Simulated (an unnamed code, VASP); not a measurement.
# One calculation of BeSO, two programs

The input INCAR:

```
ALGO = Normal ; EDIFF = 1E-6
ENCUT = 600 ; GGA = PE
GGA_COMPAT = False ; ISIF = 2
ISMEAR = 0 ; ISPIN = 2
LASPH = True ; LCHARG = True
LELF = True ; LORBIT = 11
LREAL = False ; LVHAR = True
LWAVE = False ; MAGMOM = 0 0 0 0 1 1
NBANDS = 27 ; NELM = 200
PREC = Accurate ; SIGMA = 0.1
```

Contents of KPOINTS:

```
k-points
0
Gamma
  6 4 2
```

The input POSCAR:

```
BeSO
1.0
    2.6946656464      0.0000000000      0.0000000000
    0.0008887877      4.6253037146      0.0000000000
   -0.0926605793     -0.0252894289      8.6416339968
Be S O
2 2 2
Direct
    0.0387486645      0.9857291542      0.1695323252
    0.5390227336      0.4863601758      0.1697754778
    0.6752823657      0.7902623222      0.7224286868
    0.6691091705      0.4344476163      0.5990696318
    0.0390427820      0.6516345237      0.1697723097
    0.5387942837      0.1515662078      0.1694234686
```

Input for the unnamed code:

```yaml
crystal:
  lattice:
    - [2.6946656464, 0.0, 0.0]
    - [0.0008887877, 4.6253037146, 0.0]
    - [-0.0926605793, -0.0252894289, 8.6416339968]
  atoms:
    - { symbol: Be, position: [0.0387486645, 0.9857291542, 0.1695323252] }
    - { symbol: Be, position: [0.5390227336, 0.4863601758, 0.1697754778] }
    - { symbol: S, position: [0.6752823657, 0.7902623222, 0.7224286868] }
    - { symbol: S, position: [0.6691091705, 0.4344476163, 0.5990696318] }
    - { symbol: O, position: [0.039042782, 0.6516345237, 0.1697723097], spin: 1.0 }
    - { symbol: O, position: [0.5387942837, 0.1515662078, 0.1694234686], spin: 1.0 }
basis:
  ecutwfc: 420
kpoints:
  mp_grid: { grid: [6, 4, 2] }
hamiltonian:
  xc: pbe
scf:
  occupations: { method: gaussian, width: 0.1 }
  lower_state_search: "off"
output:
  forces: true
  stress: true
  eigenvalues: true
  populations: true
magnetization:
  spin_polarized: true
```

Change from the starting cell: the structure that the rattled cell fell into.

Alike in both runs: task single point; functional PBE; k mesh 6 × 4 × 2; occupations gaussian, width 0.1 eV; collinear spin.

|  | VASP | unnamed code |
| --- | --- | --- |
| version | VASP 6.6.1 | unnamed code |
| potentials or method | VASP PAW PBE potentials, release 64 (Be, S, O) | scalar-relativistic, plane waves, PAW |
| plane-wave cutoff (eV) | 600 | 420 |
| valence electrons in the cell | 28 | 28 |

```csv
,VASP,unnamed code,unnamed code less VASP
gap on the k mesh at the Fermi level (eV),none,none,-
pressure (GPa),-0.7,-0.4,+0.28
"traceless stress, the component that is largest in VASP (GPa)",-2.87,-3.07,-0.199
rms of the force components (eV/Å),0.090,0.158,+0.0675
net moment per atom (μB),0.04,0.04,0.000
size of the moment on the site where the two differ most (μB),0.08,0.06,-0.020
```

Site moments also hang on the region over which each program counts them. Atom by atom the forces differ by 0.068 eV/Å (rms over components). A gap of «none» marks a metal or a gap that the smearing closes.

The k mesh is coarse, so the values compare programs but aren't converged.

Run times:

- unnamed code: 22 s of wall time on 1 thread of an Arm Neoverse V2, started by `dft run input.yaml --threads 1 --pin off --max-ram 2560MiB --backend cpu --events-out ev --progress --plain --runs-dir out`.

Each run was timed once on a shared host, so it is rough. A time includes anything else that the run computed. The unnamed code was a development build.
